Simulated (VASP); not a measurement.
# SiC3 (C2/m) in VASP: a series of runs

Runs on SiC3. Level: r2SCAN. Tasks: single point.

All numbers are computed with VASP 6.6.1; they aren't measurements. Logs are shortened: lines on timing, memory, paths and dates and some standing lists are left out, and cuts for length are marked.

### 1 The cell of the first run

Symmetry: C2/m, No. 12, monoclinic system. Conventional cell: a = 9.458 Å, b = 2.852 Å, c = 4.939 Å, α = 90.00°, β = 100.02°, γ = 90.00°. Within 2.3 Å of C (site symmetry m) lie 4 C at 1.75 Å. Within 2.3 Å of C (site symmetry m) lie 2 C at 1.75 Å and 2 Si at 1.75 Å. Within 2.3 Å of C (site symmetry m) lie 3 C at 1.75 Å and 1 Si at 1.75 Å. Within 2.3 Å of Si (site symmetry m) lie 3 C at 1.75 Å and 1 Si at 1.75 Å.

### 2 Single point, r2SCAN

POSCAR

```
SiC3
1.0
    0.0000000000     -2.0165000000     -2.0165000000
    2.0165000000      4.0330000000     -2.0165000000
    4.0330000000     -2.0165000000      2.0165000000
C Si
6 2
Direct
    0.7500000000      0.5000000000      0.2500000000
    0.5000000000      0.0000000000      0.5000000000
    0.2500000000      0.5000000000      0.7500000000
    0.8125000000      0.6250000000      0.9375000000
    0.5625000000      0.1250000000      0.1875000000
    0.3125000000      0.6250000000      0.4375000000
    0.0000000000      0.0000000000      0.0000000000
    0.0625000000      0.1250000000      0.6875000000
```

INCAR.step1

```
PREC = Accurate
ENCUT = 660
ISMEAR = 0
SIGMA = 0.1
LREAL = False
LASPH = True
NELM = 120
NBANDS = 26
GGA = PE
ALGO = Normal
EDIFF = 1E-5
LWAVE = True
LCHARG = False
GGA_COMPAT = False
```

INCAR.step2

```
PREC = Accurate
ENCUT = 660
EDIFF = 1E-6
ISMEAR = 0
SIGMA = 0.1
LREAL = False
LASPH = True
NELM = 120
ALGO = Normal
ISIF = 2
LWAVE = False
LCHARG = True
METAGGA = R2SCAN
LMIXTAU = True
LELF = True
LVHAR = True
NBANDS = 26
ISTART = 1
GGA_COMPAT = False
```

KPOINTS

```
Automatic mesh
0
Gamma
  6 6 4
```

Potentials or basis: VASP PAW PBE potentials, release 64 (C, Si).

Run with:

```console
cat potpaw_PBE.64/C/POTCAR potpaw_PBE.64/Si/POTCAR > POTCAR
cp INCAR.step1 INCAR
mpirun -np 1 vasp_std > vasp.out
cp INCAR.step2 INCAR
mpirun -np 1 vasp_std > vasp.out
```

OUTCAR:

```text
PREC = Accurate
   ENCUT = 660
   EDIFF = 1E-6
   ISMEAR = 0
   LREAL = False
   LASPH = True
   NELM = 120
   ISIF = 2
   METAGGA = R2SCAN
   ISTART = 1

 ion  position               nearest neighbor table
   1  0.750  0.500  0.250-   5 1.75   6 1.75   4 1.75   6 1.75
   2  0.500  0.000  0.500-   6 1.75   8 1.75   5 1.75   8 1.75
   3  0.250  0.500  0.750-   4 1.75   8 1.75   6 1.75   4 1.75
   4  0.812  0.625  0.938-   3 1.75   7 1.75   1 1.75   3 1.75
   5  0.562  0.125  0.188-   1 1.75   7 1.75   2 1.75   7 1.75
   6  0.312  0.625  0.438-   1 1.75   2 1.75   3 1.75   1 1.75
   7  0.000  0.000  0.000-   4 1.75   5 1.75   8 1.75   5 1.75
   8  0.062  0.125  0.688-   2 1.75   3 1.75   7 1.75   2 1.75

  LATTYP: Found a base centered monoclinic cell.
 ALAT       =     9.4582233797
 B/A-ratio  =     0.3015113446
 C/A-ratio  =     0.5222329679
 COS(beta)  =    -0.1740776560

  Lattice vectors:

 A1 = (   2.0165000000,   2.0165000000,  -4.0330000000)
 A2 = (   2.0165000000,   4.0330000000,  -2.0165000000)
 A3 = (   4.0330000000,  -2.0165000000,   2.0165000000)

Analysis of symmetry for initial positions (statically):
=====================================================================
 Subroutine PRICEL returns:
 Original cell was already a primitive cell.

 Routine SETGRP: Setting up the symmetry group for a
 base centered monoclinic supercell.

 Subroutine GETGRP returns: Found  4 space group operations
 (whereof  2 operations were pure point group operations)
 out of a pool of  4 trial point group operations.

The static configuration has the point symmetry C_1h.
 The point group associated with its full space group is C_2h.

Analysis of symmetry for dynamics (positions and initial velocities):
=====================================================================
 Subroutine PRICEL returns:
 Original cell was already a primitive cell.

 Routine SETGRP: Setting up the symmetry group for a
 base centered monoclinic supercell.

 Subroutine GETGRP returns: Found  4 space group operations
 (whereof  2 operations were pure point group operations)
 out of a pool of  4 trial point group operations.

The dynamic configuration has the point symmetry C_1h.
 The point group associated with its full space group is C_2h.

 Subroutine INISYM returns: Found  4 space group operations
 (whereof  2 operations are pure point group operations),
 and found     1 'primitive' translations

----------------------------------------------------------------------------------------

                                     Primitive cell

  volume of cell :      65.5971

  direct lattice vectors                    reciprocal lattice vectors
     0.000000000 -2.016500000 -2.016500000     0.061988594 -0.185965782 -0.309942970
     2.016500000  4.033000000 -2.016500000     0.123977188  0.123977188 -0.123977188
     4.033000000 -2.016500000  2.016500000     0.185965782 -0.061988594  0.061988594

  length of vectors
     2.851761649  4.939396066  4.939396066     0.366729468  0.214734789  0.205592908

  position of ions in fractional coordinates (direct lattice)
     0.750000000  0.500000000  0.250000000
     0.500000000  0.000000000  0.500000000
     0.250000000  0.500000000  0.750000000
     0.812500000  0.625000000  0.937500000
     0.562500000  0.125000000  0.187500000
     0.312500000  0.625000000  0.437500000
     0.000000000  0.000000000  0.000000000
     0.062500000  0.125000000  0.687500000

  ion indices of the primitive-cell ions
   primitive index   ion index
                 1           1
                 2           2
                 3           3
                 4           4
                 5           5
                 6           6
                 7           7
                 8           8

----------------------------------------------------------------------------------------

 KPOINTS: Automatic mesh

Automatic generation of k-mesh.
 Grid dimensions read from file:
 generate k-points for:    6    6    4

 Generating k-lattice:

  Cartesian coordinates                     Fractional coordinates (reciprocal lattice)
     0.010331432 -0.030994297 -0.051657162     0.166666667 -0.000000000  0.000000000
     0.020662865  0.020662865 -0.020662865     0.000000000  0.166666667  0.000000000
     0.046491446 -0.015497149  0.015497149     0.000000000 -0.000000000  0.250000000

  Length of vectors
     0.061121578  0.035789131  0.051398227

  Shift w.r.t. Gamma in fractional coordinates (k-lattice)
     0.000000000  0.000000000  0.000000000

 Subroutine IBZKPT returns following result:
 ===========================================

 Found     47 irreducible k-points:

 Following reciprocal coordinates:
            Coordinates               Weight
  0.000000  0.000000  0.000000      1.000000
  0.166667  0.000000  0.000000      4.000000
  0.333333  0.000000  0.000000      4.000000
  0.500000  0.000000  0.000000      2.000000
  0.000000  0.166667  0.000000      2.000000
[... 39 lines left out ...]
   EFERMI_NEDOS =   21; number of points for ismear=-14 and -15
   IALGO  =     38    algorithm
   IMIX   =      4    mixing-type and parameters
     AMIX     =   0.40;   BMIX     =  1.00
     AMIX_MAG =   1.60;   BMIX_MAG =  1.00
  volume/ion in A,a.u.               =       8.20        55.33
  Fermi-wavevector in a.u.,A,eV,Ry     =   1.288734  2.435354 22.597035  1.660835
  Thomas-Fermi vector in A             =   2.420670
   LORBIT       =      0    0 simple, 1 ext, 2 COOP (PROOUT), +10 PAW based schemes
   METAGGA = R2SCAN    functional components
   LHFCALC =     F    Hartree Fock is set to
   AEXX    =    0.0000 exact exchange contribution
   IVDW    =     0    specifies the selected vdW correction
   LEPSILON=     F    determine dielectric tensor
   LRPA    =     F    only Hartree local field effects (RPA)
 non-spin polarized calculation
 Gauss-broadening in eV      SIGMA  =   0.10
  energy-cutoff  :      660.00
  volume of cell :       65.60
 maximum number of plane-waves:      2544
   NGX = 11   NGY = 21   NGZ = 21

 number of electron      32.0000001 magnetization

 Free energy of the ion-electron system (eV)
  ---------------------------------------------------
  ext. energy  EPLUGINS =         0.00000000
  ---------------------------------------------------
  free energy    TOTEN  =       -66.63176413 eV

  energy without entropy =      -66.63176413  energy(sigma->0) =      -66.63176413

 E-fermi :   9.3757     XC(G=0): -12.6998

 val. band max:        8.9686224141   @ k =   0.0000   0.0000   0.0000
 cond. band min:       9.8467417262   @ k =   0.5000   0.1667   0.5000
 fundamental gap:      0.8781193122
 Fermi energy:         9.3757201063

 k-point     1 :       0.0000    0.0000    0.0000
  band No.  band energies     occupation
      1     -10.2830      2.00000
      2      -6.0851      2.00000
      3      -5.3552      2.00000
      4      -5.1152      2.00000
      5      -2.6506      2.00000
      6      -0.9765      2.00000
[... 18 lines left out ...]
     25      16.3576      0.00000
     26      17.4177      0.00000

 k-point     2 :       0.1667    0.0000    0.0000
  band No.  band energies     occupation
      1      -9.8211      2.00000
      2      -5.8647      2.00000
      3      -5.1713      2.00000
      4      -4.6320      2.00000
      5      -2.1432      2.00000
      6      -1.0114      2.00000
[... 18 lines left out ...]
     25      16.5058      0.00000
     26      16.8872      0.00000

 k-point     3 :       0.3333    0.0000    0.0000
  band No.  band energies     occupation
      1      -8.4783      2.00000
      2      -5.3318      2.00000
      3      -4.4505      2.00000
      4      -3.9538      2.00000
      5      -2.0236      2.00000
      6      -0.8345      2.00000
[... 572 lines left out ...]
 k-point    23 :       0.5000    0.1667    0.2500
  band No.  band energies     occupation
      1      -6.5857      2.00000
      2      -5.7586      2.00000
      3      -4.6865      2.00000
      4      -3.6510      2.00000
      5      -2.4132      2.00000
      6      -1.3627      2.00000
[... 18 lines left out ...]
     25      17.1529      0.00000
     26      18.0896      0.00000

 k-point    24 :      -0.3333    0.1667    0.2500
  band No.  band energies     occupation
      1      -8.3191      2.00000
      2      -6.0343      2.00000
      3      -4.2711      2.00000
      4      -2.9944      2.00000
      5      -2.5137      2.00000
      6      -1.2792      2.00000
[... 18 lines left out ...]
     25      17.3004      0.00000
     26      17.9934      0.00000

 [... further k-points ...]

------------------------ aborting loop because EDIFF is reached ----------------------------------------

  FORCE on cell =-STRESS in cart. coord.  units (eV):
  Direction    XX          YY          ZZ          XY          YZ          ZX
  --------------------------------------------------------------------------------------
  -------------------------------------------------------------------------------------
  Total        8.4385650     10.9559529     10.9559529     -6.4899610     -6.4293640      6.4899612
  in kB      206.1078429    267.5938157    267.5938157   -158.5141372   -157.0340866    158.5141420
  external PRESSURE =     247.0984914 kB  Pullay stress =       0.0000000 kB

 VOLUME and BASIS-vectors are now :
 -----------------------------------------------------------------------------
  energy-cutoff  :      660.00
  volume of cell :       65.60
      direct lattice vectors                 reciprocal lattice vectors
     0.000000000 -2.016500000 -2.016500000     0.061988594 -0.185965782 -0.309942970
     2.016500000  4.033000000 -2.016500000     0.123977188  0.123977188 -0.123977188
     4.033000000 -2.016500000  2.016500000     0.185965782 -0.061988594  0.061988594

 POSITION                                       TOTAL-FORCE (eV/Angst)
 -----------------------------------------------------------------------------------
      2.01650      0.00000     -2.01650         0.109920     -0.263125      0.263125
      2.01650     -2.01650      0.00000        -5.725786     -0.117502      0.117502
      4.03300      0.00000      0.00000         2.567912      3.086429     -3.086429
      5.04125     -1.00825     -1.00825        -2.567912     -3.086429      3.086429
      1.00825     -1.00825     -1.00825         5.725786      0.117502     -0.117502
      3.02475      1.00825     -1.00825        -0.109920      0.263125     -0.263125
      0.00000      0.00000      0.00000        10.517104     -9.453384      9.453384
      3.02475     -1.00825      1.00825       -10.517104      9.453384     -9.453384
 -----------------------------------------------------------------------------------
    total drift:                                0.000090      0.000079     -0.000084

  FREE ENERGIE OF THE ION-ELECTRON SYSTEM (eV)
  ---------------------------------------------------
  free  energy   TOTEN  =       -66.6317641280 eV

  energy  without entropy=      -66.6317641280  energy(sigma->0) =      -66.63176413
```

Wall time 5.7 min (1 thread of Oxide Virtual Turin-like, shared host); peak memory 0.22 GiB.

Results:

| Item | Value |
| --- | --- |
| Free energy | -66.6318 eV |
| Pressure | 24.7 GPa |
| Largest force | 17.010 eV/Å |
| Band gap on the k mesh | 0.88 eV (least direct gap 2.54 eV) |

Forces in eV/Å, atoms in the order of the input:
```
C     0.110  -0.263   0.263
C    -5.726  -0.118   0.118
C     2.568   3.086  -3.086
C    -2.568  -3.086   3.086
C     5.726   0.118  -0.118
C    -0.110   0.263  -0.263
Si   10.517  -9.453   9.453
Si  -10.517   9.453  -9.453
```

Levels at points of the mesh, in eV from the valence-band top:
| k point | band 12 | band 13 | band 14 | band 15 | band 16 | band 17 | band 18 | band 19 | band 20 | band 21 |
| --- | --- | --- | --- | --- | --- | --- | --- | --- | --- | --- |
| (0.00, 0.00, 0.00) | -2.71 | -2.69 | -0.91 | -0.34 | 0.00 | 2.95 | 3.76 | 4.09 | 4.17 | 4.23 |
| (0.50, 0.00, 0.00) | -5.43 | -5.35 | -5.16 | -3.95 | -3.02 | 3.91 | 4.62 | 5.37 | 5.51 | 5.75 |
| (0.00, 0.50, 0.00) | -2.66 | -2.35 | -2.08 | -1.22 | -0.98 | 1.74 | 2.47 | 3.83 | 4.98 | 4.98 |
| (0.00, 0.00, 0.50) | -3.88 | -3.17 | -2.45 | -2.10 | -1.51 | 3.30 | 3.93 | 4.42 | 4.47 | 5.87 |
| (0.50, 0.00, 0.50) | -5.34 | -4.74 | -3.70 | -2.58 | -1.71 | 0.89 | 2.54 | 2.62 | 3.83 | 5.45 |
| (0.00, 0.50, 0.50) | -4.11 | -3.96 | -3.55 | -1.96 | -1.43 | 2.42 | 3.09 | 5.04 | 5.62 | 5.78 |

Caveat: the stress differs along the axes, from 21 to 27 GPa; the PAW data sets were made with another functional, which shifts forces and pressure a little. A k mesh can miss the band edges.

### 3 Single point, r2SCAN

This run uses another cell than the first one, of 8.31 Å³/atom.

POSCAR

```
SiC3
1.0
    0.0000000000     -2.0079291093     -2.0079291093
    1.9801792790      4.0204558992     -2.0125267899
    4.1296782530     -2.0674341280      2.0674341280
C Si
6 2
Direct
    0.7447456542      0.4894913084      0.2598321364
    0.4883870044     -0.0232259912      0.4649527439
    0.2628021413      0.5256042826      0.7453507454
    0.7996978587      0.5993957174      0.9421492546
    0.5741129956      0.1482259912      0.2225472561
    0.3177543458      0.6355086916      0.4276678636
   -0.0023977877     -0.0047955754      0.0330725911
    0.0648977877      0.1297955754      0.6544274089
```

INCAR.step1

```
SYSTEM = SiC3
PREC = Accurate ; ENCUT = 660
ISMEAR = 0 ; SIGMA = 0.1
LREAL = .FALSE. ; LASPH = .TRUE.
NELM = 120 ; NBANDS = 26
GGA = PE ; ALGO = Normal
EDIFF = 1E-5 ; LWAVE = .TRUE.
LCHARG = .FALSE. ; GGA_COMPAT = .FALSE.
```

INCAR.step2

```
SYSTEM = SiC3
PREC = Accurate ; ENCUT = 660
EDIFF = 1E-6 ; ISMEAR = 0
SIGMA = 0.1 ; LREAL = .FALSE.
LASPH = .TRUE. ; NELM = 120
ALGO = Normal ; ISIF = 2
LWAVE = .FALSE. ; LCHARG = .FALSE.
METAGGA = R2SCAN ; LMIXTAU = .TRUE.
NBANDS = 26 ; ISTART = 1
GGA_COMPAT = .FALSE.
```

KPOINTS

```
Automatic mesh
0
G
  8 8 4
  0 0 0
```

Potentials or basis: VASP PAW PBE potentials, release 64 (C, Si).

Run with:

```console
cat potpaw_PBE.64/C/POTCAR potpaw_PBE.64/Si/POTCAR > POTCAR
cp INCAR.step1 INCAR
mpirun -np 1 vasp_std > vasp.out
cp INCAR.step2 INCAR
mpirun -np 1 vasp_std > vasp.out
```

It took 9.8 min on 1 thread of Oxide Virtual Turin-like, shared host; peak memory 0.26 GiB.

The run converged. Its results:

| Quantity | Value |
| --- | --- |
| Free energy | -70.9327 eV |
| Pressure | -0.6 GPa |
| Largest force | 0.040 eV/Å |
| Band gap on the k mesh | 0.89 eV (least direct gap 1.92 eV) |

Forces in eV/Å, atoms in the order of the input:
```
C   -0.026  0.016 -0.016
C    0.032 -0.009  0.009
C    0.027 -0.021  0.021
C   -0.027  0.021 -0.021
C   -0.032  0.009 -0.009
C    0.026 -0.016  0.016
Si  -0.021 -0.003  0.003
Si   0.021  0.003 -0.003
```

Stress tensor (GPa, compression positive):
```
-0.70 -0.04  0.04
-0.04 -0.49  0.02
 0.04  0.02 -0.49
```

Levels at points of the mesh, in eV from the valence-band top:
```tsv
k point	band 14	band 15	band 16	band 17	band 18	band 19
(0.00, 0.00, 0.00)	-1.77	-0.40	0.00	1.92	2.73	3.47
(0.50, 0.00, 0.00)	-5.14	-4.56	-3.22	3.35	4.28	4.48
(0.00, 0.50, 0.00)	-2.63	-1.26	-1.23	1.59	1.89	2.38
(0.00, 0.00, 0.50)	-3.43	-2.55	-0.65	3.08	3.14	3.49
(0.50, 0.00, 0.50)	-4.29	-3.28	-1.67	0.89	2.02	2.28
(0.00, 0.50, 0.50)	-3.03	-2.66	-1.28	1.76	2.78	3.82
```

Caveat: the PAW data sets were made with another functional, which shifts forces and pressure a little. A k mesh can miss the band edges.

### 4 Single point, r2SCAN

This run uses another cell than the first one, of 8.30 Å³/atom.

POSCAR

```
SiC3
1.0
    0.0000000000     -2.0075963412     -2.0075963412
    1.9813198094      4.0201522912     -2.0125559499
    4.1273265017     -2.0657874606      2.0657874606
C Si
6 2
Direct
    0.7447492415      0.4894984830      0.2595805134
    0.4882953064     -0.0234093873      0.4650359630
    0.2628806527      0.5257613054      0.7456279735
    0.7996193473      0.5992386946      0.9418720265
    0.5742046936      0.1484093873      0.2224640370
    0.3177507585      0.6355015170      0.4279194866
   -0.0025458019     -0.0050916038      0.0330440840
    0.0650458019      0.1300916038      0.6544559160
```

INCAR.step1

```
SYSTEM = SiC3
  PREC = Accurate
  ENCUT = 660
  ISMEAR = 0
  SIGMA = 0.02
  LREAL = .False.
  LASPH = .True.
  NELM = 120
  NBANDS = 26
  GGA = PE
  ALGO = Normal
  EDIFF = 1E-5
  LWAVE = .True.
  LCHARG = .False.
  GGA_COMPAT = .False.
```

INCAR.step2

```
SYSTEM = SiC3
  PREC = Accurate
  ENCUT = 660
  EDIFF = 1E-6
  ISMEAR = 0
  SIGMA = 0.02
  LREAL = .False.
  LASPH = .True.
  NELM = 120
  ALGO = Normal
  ISIF = 2
  LWAVE = .False.
  LCHARG = .False.
  METAGGA = R2SCAN
  LMIXTAU = .True.
  NBANDS = 26
  ISTART = 1
  GGA_COMPAT = .False.
```

KPOINTS

```
regular mesh
0
Gamma
  10 10 6
  0 0 0
```

Run with:

```console
cat potpaw_PBE.64/C/POTCAR potpaw_PBE.64/Si/POTCAR > POTCAR
cp INCAR.step1 INCAR
mpirun -np 1 vasp_std > vasp.out
cp INCAR.step2 INCAR
mpirun -np 1 vasp_std > vasp.out
```

It took 27 min on 1 thread of Oxide Virtual Turin-like, shared host; peak memory 0.39 GiB.

The run converged. Its results:

| Quantity | Value |
| --- | --- |
| Free energy | -70.9335 eV |
| Pressure | -0.5 GPa |
| Largest force | 0.058 eV/Å |
| Band gap on the k mesh | 0.89 eV (least direct gap 1.93 eV) |

Forces on the atoms (eV/Å):
```
C   -0.001  0.003 -0.003
C    0.055  0.014 -0.014
C   -0.021 -0.014  0.014
C    0.021  0.014 -0.014
C   -0.055 -0.014  0.014
C    0.001 -0.003  0.003
Si   0.000  0.019 -0.019
Si   0.000 -0.019  0.019
```

Stress tensor (GPa, compression positive):
```
-0.57 -0.10  0.10
-0.10 -0.41 -0.05
 0.10 -0.05 -0.41
```

Levels at points of the mesh, in eV from the valence-band top:
```tsv
k point	band 14	band 15	band 16	band 17	band 18	band 19
(0.00, 0.00, 0.00)	-1.78	-0.39	0.00	1.93	2.73	3.45
(0.50, 0.00, 0.00)	-5.15	-4.58	-3.23	3.34	4.26	4.46
(0.00, 0.50, 0.00)	-2.63	-1.27	-1.21	1.59	1.88	2.38
(0.00, 0.00, 0.50)	-3.44	-2.56	-0.66	3.06	3.14	3.47
(0.50, 0.00, 0.50)	-4.30	-3.28	-1.67	0.89	2.02	2.28
(0.00, 0.50, 0.50)	-3.04	-2.66	-1.29	1.76	2.76	3.81
```

Caveat: the PAW data sets were made with another functional, which shifts forces and pressure a little.

### 5 Summary

```tsv
cell	k mesh	smearing	gap on the mesh (eV)	pressure (GPa)	largest force (eV/Å)
a = 2.852, b = 4.939, c = 4.939 Å, angles 99.6, 90.0, 106.8°, 8 atoms, atomic positions A	6 × 6 × 4	gaussian 0.1 eV	0.88	24.7	17.01
a = 2.840, b = 4.913, c = 5.060 Å, angles 100.0, 90.0, 106.8°, 8 atoms, atomic positions B	8 × 8 × 4	gaussian 0.1 eV	0.89	-0.6	0.04
a = 2.839, b = 4.913, c = 5.057 Å, angles 99.9, 90.0, 106.8°, 8 atoms, atomic positions C	10 × 10 × 6	gaussian 0.02 eV	0.89	-0.5	0.06
```

Alike in all rows: task single point; level r2SCAN; potentials or basis VASP PAW PBE potentials, release 64 (C, Si); no spin polarisation; cutoff (eV) 660.

Caveats: the PAW data sets were made with another functional, which shifts forces and pressure a little; the stress differs along the axes, from 21 to 27 GPa (at least some runs).

Total energies depend on the potentials used, so only differences within one code and one set of settings carry meaning.
